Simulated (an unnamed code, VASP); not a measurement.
# GaP in VASP and in the unnamed code

```
Ga P
1.0
     1.91864    1.10773    5.99653
    -1.91864    1.10773    5.99653
     0.00000   -2.21546    5.99653
Ga P
2 2
Direct
  0.43598 0.43598 0.43598
  0.56402 0.56402 0.56402
  0.05804 0.05804 0.05804
  0.94196 0.94196 0.94196
```

Alike in both runs: task single point; functional LDA; k mesh 9 × 9 × 9; occupations gaussian, width 0.05 eV; no spin polarisation.

|  | VASP | unnamed code |
| --- | --- | --- |
| version | VASP 6.6.1 | unnamed code |
| potentials or method | VASP PAW LDA potentials, release 64 (Ga_d, P) | scalar-relativistic, plane waves, PAW |
| plane-wave cutoff (eV) | 520 | 420 |
| valence electrons in the cell | 36 | 36 |

```tsv
	VASP	unnamed code	unnamed code less VASP
gap on the k mesh at the Fermi level (eV)	0.71	0.71	-0.008
least direct gap on the mesh (eV)	0.71	0.71	-0.008
pressure (GPa)	3.6	3.5	-0.07
traceless stress, the component that is largest in VASP (GPa)	10.24	10.31	+0.073
rms of the force components (eV/Å)	0.524	0.544	+0.0194
```

The unnamed code warns that its potentials were made for another functional, while VASP's fit it. LDA's correlation is that of Perdew and Zunger in VASP and of Perdew and Wang (1992) in the unnamed code. Atom by atom the forces differ by 0.025 eV/Å (rms over components).

How long it took:

- unnamed code: 8.1 s of wall time on 1 thread of an Intel Xeon Platinum 8259CL (Skylake/Cascade Lake), started by `dft run input.yaml --threads 1 --pin off --max-ram 2048MiB --backend cpu --events-out ev --progress --plain --runs-dir out`.

Each time is that of a single run on a host shared with other jobs, which can slow it. A run may also have computed things that aren't shown. The unnamed code was a development build. These times show the scale of the cost.
